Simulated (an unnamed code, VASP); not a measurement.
# GaSb in VASP and in the unnamed code

```xyz
2
Lattice="0.0466 3.1068 3.1068 3.1068 0.0466 3.1068 3.1068 3.1068 0.0466" Properties=species:S:1:pos:R:3 pbc="T T T"
Ga    0.0066    0.0066    0.0066
Sb    1.5585    1.5585    1.5585
```

Change from the starting cell: strained cell.

Alike in both runs: functional PBE; k mesh 12 × 12 × 12; occupations gaussian, width 0.1 eV; no spin polarisation.

The unnamed code relaxed the structure, and its values are those at the end. VASP's run is a single point on that final structure, the one shown.

|  | VASP | unnamed code |
| --- | --- | --- |
| version | VASP 6.6.1 | unnamed code |
| potentials or method | VASP PAW PBE potentials, release 64 (Ga_d, Sb) | scalar-relativistic, plane waves, PAW |
| plane-wave cutoff (eV) | 500 | 420 |
| valence electrons in the cell | 18 | 28 |

```tsv
	VASP	unnamed code	unnamed code less VASP
gap on the k mesh at the Fermi level (eV)	none	none	-
pressure (GPa)	1.1	1.1	-0.06
```

A gap of «none» marks a metal or a gap that the smearing closes. VASP's potentials hold 18 valence electrons a cell and the unnamed code's 28, so a difference there can come from the potentials and not from the codes. The unnamed code's warnings: stress scf threshold loose.

Spin-orbit coupling is off throughout.

Time and hardware:

- unnamed code: 17 s of wall time on 4 threads of an Intel Xeon Platinum 8259CL (Skylake/Cascade Lake), started by `dft run input.yaml --threads 4 --pin off --max-ram 8192MiB --backend cpu --events-out ev --progress --plain --runs-dir out`.

Each run was timed once on a host shared with other jobs, which can slow it. The unnamed code's time covers its whole relaxation, of 3 steps. The unnamed code was a development build. These times show the scale of the cost.
